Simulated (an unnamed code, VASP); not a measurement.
# Ca in VASP and in the unnamed code

```
Ca
1.0
    -2.19041    2.19041    2.19041
     2.19041   -2.19041    2.19041
     2.19041    2.19041   -2.19041
Ca
1
Direct
  0.00000 0.00000 0.00000
```

Alike in both runs: task electric field gradients; functional PBE; k mesh 13 × 13 × 13; occupations fermi-dirac, width 0.08 eV; no spin polarisation.

```csv
,VASP,unnamed code
version,VASP 6.6.1,unnamed code
potentials or method,"VASP PAW PBE potentials, release 64 (Ca_sv), cutoff 520 eV","all-electron PAW with datasets made for the crystal, scalar-relativistic"
```

```tsv
	VASP	unnamed code	unnamed code less VASP
pressure (GPa)	0.1	0.0	-0.01
```

The unnamed code ran all-electron here, and VASP with PAW potentials.
